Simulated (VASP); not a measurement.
# SrO (Fm-3m) in VASP: relaxation of cell and atoms with LDA

Aim: the relaxation of cell and atoms of SrO with LDA.

Program: VASP 6.6.1. These are calculated values, not measurements. Logs are shortened: lines on timing, memory, paths and dates and some standing lists are left out, and cuts for length are marked.

## (1) The cell of the first run

The structure is cubic, space group Fm-3m (No. 225). Conventional cell: a = 5.130 Å, b = 5.130 Å, c = 5.130 Å, α = 90.00°, β = 90.00°, γ = 90.00°. Sr (site symmetry m-3m) has 6 O at 2.56 Å within 3.4 Å. O (site symmetry m-3m) has 6 Sr at 2.56 Å within 3.4 Å.

## (2) Relaxation of cell and atoms, LDA

File INCAR:

```
  PREC = Accurate
  ENCUT = 600
  EDIFF = 1E-7
  ISMEAR = 0
  SIGMA = 0.02
  LREAL = F
  LASPH = T
  NELM = 120
  ALGO = Normal
  ISIF = 3
  LWAVE = F
  LCHARG = F
  IBRION = 2
  NSW = 100
  EDIFFG = -0.002
  GGA_COMPAT = F
  NELMIN = 4
```

File KPOINTS:

```
Automatic mesh
0
Gamma
  8 8 8
```

File POSCAR:

```
SrO
1.0
    0.0000000000      2.5650000000      2.5650000000
    2.5650000000      0.0000000000      2.5650000000
    2.5650000000      2.5650000000      0.0000000000
Sr O
1 1
Direct
    0.0000000000      0.0000000000      0.0000000000
    0.5000000000      0.5000000000      0.5000000000
```

Potentials or basis: VASP PAW LDA potentials, release 64 (Sr_sv, O).

The run is started by

```sh
> cat potpaw_LDA.64/Sr_sv/POTCAR potpaw_LDA.64/O/POTCAR > POTCAR
> mpirun -np 1 vasp_std > vasp.out
```

OUTCAR:

```text
PREC = Accurate
   ENCUT = 600
   EDIFF = 1E-7
   ISMEAR = 0
   LREAL = F
   LASPH = T
   NELM = 120
   ISIF = 3
   IBRION = 2
   NSW = 100
   EDIFFG = -0.002
   NELMIN = 4

 ion  position               nearest neighbor table
   1  0.000  0.000  0.000-   2 2.56   2 2.56   2 2.56   2 2.56   2 2.56   2 2.56
   2  0.500  0.500  0.500-   1 2.56   1 2.56   1 2.56   1 2.56   1 2.56   1 2.56

  LATTYP: Found a face centered cubic cell.
 ALAT       =     5.1300000000

  Lattice vectors:

 A1 = (   0.0000000000,   2.5650000000,   2.5650000000)
 A2 = (   2.5650000000,   0.0000000000,   2.5650000000)
 A3 = (   2.5650000000,   2.5650000000,   0.0000000000)

Analysis of symmetry for initial positions (statically):
=====================================================================
 Subroutine PRICEL returns:
 Original cell was already a primitive cell.

 Routine SETGRP: Setting up the symmetry group for a
 face centered cubic supercell.

 Subroutine GETGRP returns: Found 48 space group operations
 (whereof 48 operations were pure point group operations)
 out of a pool of 48 trial point group operations.

The static configuration has the point symmetry O_h .

Analysis of symmetry for dynamics (positions and initial velocities):
=====================================================================
 Subroutine PRICEL returns:
 Original cell was already a primitive cell.

 Routine SETGRP: Setting up the symmetry group for a
 face centered cubic supercell.

 Subroutine GETGRP returns: Found 48 space group operations
 (whereof 48 operations were pure point group operations)
 out of a pool of 48 trial point group operations.

The dynamic configuration has the point symmetry O_h .

 Subroutine INISYM returns: Found 48 space group operations
 (whereof 48 operations are pure point group operations),
 and found     1 'primitive' translations

----------------------------------------------------------------------------------------

                                     Primitive cell

  volume of cell :      33.7514

  direct lattice vectors                    reciprocal lattice vectors
     0.000000000  2.565000000  2.565000000    -0.194931774  0.194931774  0.194931774
     2.565000000  0.000000000  2.565000000     0.194931774 -0.194931774  0.194931774
     2.565000000  2.565000000  0.000000000     0.194931774  0.194931774 -0.194931774

  length of vectors
     3.627457787  3.627457787  3.627457787     0.337631736  0.337631736  0.337631736

  position of ions in fractional coordinates (direct lattice)
     0.000000000  0.000000000  0.000000000
     0.500000000  0.500000000  0.500000000

  ion indices of the primitive-cell ions
   primitive index   ion index
                 1           1
                 2           2

----------------------------------------------------------------------------------------

 KPOINTS: Automatic mesh

Automatic generation of k-mesh.
 Grid dimensions read from file:
 generate k-points for:    8    8    8

 Generating k-lattice:

  Cartesian coordinates                     Fractional coordinates (reciprocal lattice)
    -0.024366472  0.024366472  0.024366472     0.125000000  0.000000000  0.000000000
     0.024366472 -0.024366472  0.024366472     0.000000000  0.125000000  0.000000000
     0.024366472  0.024366472 -0.024366472     0.000000000  0.000000000  0.125000000

  Length of vectors
     0.042203967  0.042203967  0.042203967

  Shift w.r.t. Gamma in fractional coordinates (k-lattice)
     0.000000000  0.000000000  0.000000000

 Subroutine IBZKPT returns following result:
 ===========================================

 Found     29 irreducible k-points:

 Following reciprocal coordinates:
            Coordinates               Weight
  0.000000  0.000000  0.000000      1.000000
  0.125000  0.000000  0.000000      8.000000
  0.250000  0.000000  0.000000      8.000000
  0.375000  0.000000  0.000000      8.000000
  0.500000  0.000000  0.000000      4.000000
  0.125000  0.125000  0.000000      6.000000
[... 16 lines left out ...]
  0.500000  0.250000  0.125000     48.000000
 -0.375000  0.250000  0.125000     24.000000
 [... further k-points ...]
   k-points           NKPTS =     29   k-points in BZ     NKDIM =     29   number of bands    NBANDS=     12
   number of dos      NEDOS =    301   number of ions     NIONS =      2
   total plane-waves  NPLWV =  27000
   dimension x,y,z NGX =    30 NGY =   30 NGZ =   30
   dimension x,y,z NGXF=    60 NGYF=   60 NGZF=   60
   ions per type =               1   1
   NGX,Y,Z   is equivalent  to a cutoff of  13.75, 13.75, 13.75 a.u.
   NGXF,Y,Z  is equivalent  to a cutoff of  27.50, 27.50, 27.50 a.u.
 SYSTEM =  unknown system
   PREC   = accura    normal or accurate (medium, high low for compatibility)
   ISTART =      0    job   : 0-new  1-cont  2-samecut
   ICHARG =      2    charge: 1-file 2-atom 10-const
   ISPIN  =      1    spin polarized calculation?
   LNONCOLLINEAR =      F non collinear calculations
   LSORBIT =      F    spin-orbit coupling
   LASPH  =      T    aspherical Exc in radial PAW
   ENCUT  =  600.0 eV  44.10 Ry    6.64 a.u.   7.24  7.24  7.24*2*pi/ulx,y,z
   NELM   =    120;   NELMIN=  4; NELMDL= -5     # of ELM steps
   EDIFF  = 0.1E-06   stopping-criterion for ELM
   LREAL  =      F    real-space projection
   EDIFFG = -.2E-02   stopping-criterion for IOM
   NSW    =    100    number of steps for IOM
   IBRION =      2    ionic relax: 0-MD 1-quasi-New 2-CG
   NFREE  =      1    steps in history (QN), initial steepest desc. (CG)
   ISIF   =      3    stress and relaxation
   ISYM   =      2    0-nonsym 1-usesym 2-fastsym
   POTIM  = 0.5000    time-step for ionic-motion
   TEBEG  =    0.0;   TEEND  =   0.0 temperature during run
   PSTRESS=    0.0 pullay stress
   NELECT =      16.0000    total number of electrons
   NUPDOWN=      -1.0000    fix difference up-down
   EMIN   =  10.00;   EMAX   =-10.00  energy-range for DOS
   EFERMI =   0.00;   METHOD = LEGACY
   ISMEAR =     0;   SIGMA  =   0.02  broadening in eV -4-tet -1-fermi 0-gaus
   EFERMI_NEDOS =   21; number of points for ismear=-14 and -15
   IALGO  =     38    algorithm
   IMIX   =      4    mixing-type and parameters
     AMIX     =   0.40;   BMIX     =  1.00
     AMIX_MAG =   1.60;   BMIX_MAG =  1.00
  volume/ion in A,a.u.               =      16.88       113.88
  Fermi-wavevector in a.u.,A,eV,Ry     =   1.276490  2.412217 22.169701  1.629427
  Thomas-Fermi vector in A             =   2.409143
   LORBIT       =      0    0 simple, 1 ext, 2 COOP (PROOUT), +10 PAW based schemes
   GGA     = CA    functional components
   LHFCALC =     F    Hartree Fock is set to
   AEXX    =    0.0000 exact exchange contribution
   IVDW    =     0    specifies the selected vdW correction
   LEPSILON=     F    determine dielectric tensor
   LRPA    =     F    only Hartree local field effects (RPA)
 conjugate gradient relaxation of ions
 non-spin polarized calculation
 Gauss-broadening in eV      SIGMA  =   0.02
  energy-cutoff  :      600.00
  volume of cell :       33.75
 maximum number of plane-waves:      1158
 NGX is ok and might be reduce to    30

--------------------------------------- Ionic step        1  -------------------------------------------

 number of electron      15.9999997 magnetization

 Free energy of the ion-electron system (eV)
  ---------------------------------------------------
  ext. energy  EPLUGINS =         0.00000000
  ---------------------------------------------------
  free energy    TOTEN  =       -13.38037784 eV

  energy without entropy =      -13.38037784  energy(sigma->0) =      -13.38037784

------------------------ aborting loop because EDIFF is reached ----------------------------------------

  FORCE on cell =-STRESS in cart. coord.  units (eV):
  Direction    XX          YY          ZZ          XY          YZ          ZX
  --------------------------------------------------------------------------------------
  -------------------------------------------------------------------------------------
  Total       -0.6501679     -0.6501679     -0.6501679      0.0000000      0.0000000      0.0000000
  in kB      -30.8634184    -30.8634184    -30.8634184      0.0000000      0.0000000      0.0000000
  external PRESSURE =     -30.8634184 kB  Pullay stress =       0.0000000 kB
[... 57 lines left out ...]
  energy  without entropy=      -13.3883646112  energy(sigma->0) =      -13.38836461

--------------------------------------- Ionic step        3  -------------------------------------------

 number of electron      15.9999998 magnetization

 Free energy of the ion-electron system (eV)
  ---------------------------------------------------
  ext. energy  EPLUGINS =         0.00000000
  ---------------------------------------------------
  free energy    TOTEN  =       -13.39093571 eV

  energy without entropy =      -13.39093571  energy(sigma->0) =      -13.39093571

 E-fermi :   1.6930     XC(G=0): -10.7116

 val. band max:        1.5358200446   @ k =   0.0000   0.0000   0.0000
 cond. band min:       4.6036953596   @ k =   0.5000   0.5000   0.0000
 fundamental gap:      3.0678753151
 Fermi energy:         1.6929670530

 k-point     1 :       0.0000    0.0000    0.0000
  band No.  band energies     occupation
      1     -30.4205      2.00000
      2     -13.2735      2.00000
      3     -12.1015      2.00000
      4     -12.1015      2.00000
      5     -12.1015      2.00000
      6       1.5358      2.00000
      7       1.5358      2.00000
      8       1.5358      2.00000
      9       5.6194      0.00000
     10       7.7215      0.00000
     11       7.7215      0.00000
     12       7.7215      0.00000
[... 331 lines left out ...]
 k-point    24 :      -0.3750    0.2500    0.1250
  band No.  band energies     occupation
      1     -30.2221      2.00000
      2     -14.6284      2.00000
      3     -12.5635      2.00000
      4     -12.3727      2.00000
      5     -11.1892      2.00000
      6      -0.1347      2.00000
      7       0.6212      2.00000
      8       0.7211      2.00000
      9       7.9274      0.00000
     10       8.2934      0.00000
     11      11.1356      0.00000
     12      11.2425      0.00000

 [... further k-points ...]
[... 5 lines left out ...]
  --------------------------------------------------------------------------------------
  -------------------------------------------------------------------------------------
  Total        0.0000872      0.0000872      0.0000872      0.0000000     -0.0000000      0.0000000
  in kB        0.0042740      0.0042740      0.0042740      0.0000000     -0.0000000      0.0000000
  external PRESSURE =       0.0042740 kB  Pullay stress =       0.0000000 kB
[... 17 lines left out ...]
  FREE ENERGIE OF THE ION-ELECTRON SYSTEM (eV)
  ---------------------------------------------------
  free  energy   TOTEN  =       -13.3909357100 eV

  energy  without entropy=      -13.3909357100  energy(sigma->0) =      -13.39093571

 reached required accuracy - stopping structural energy minimisation
```

Run time: 58 s. Hardware: 1 thread of Intel Xeon (Emerald Rapids), shared host; peak memory 0.16 GiB.

Results:

```
Free energy                           : -13.3909 eV
Relaxed volume                        : 16.34 Å³/atom
Relaxed cell                          : a = 3.589 Å, b = 3.589 Å, c = 3.589 Å, α = 60.00°, β = 60.00°, γ = 60.00°
Space group after relaxing (to 0.1 Å) : Fm-3m (No. 225)
Energy gained by relaxing             : 5.3 meV/atom
Ionic steps                           : 3
Pressure after relaxing               : 0.0 GPa
Band gap on the k mesh                : 3.07 eV (least direct gap 3.12 eV)
```

Step by step:
| step | energy change (eV) | largest force (eV/Å) | pressure (GPa) | volume (Å³) |
| --- | --- | --- | --- | --- |
| 1 | 0.0000 | 0.0000 | -3.09 | 33.75 |
| 2 | -0.0080 | 0.0000 | 1.67 | 32.19 |
| 3 | -0.0106 | 0.0000 | 0.00 | 32.69 |

Final structure:
```
Sr O
1.0
     0.00000    2.53780    2.53780
     2.53780    0.00000    2.53780
     2.53780    2.53780    0.00000
Sr O
1 1
Direct
  0.00000 0.00000 0.00000
  0.50000 0.50000 0.50000
```

A k mesh can miss the band edges.
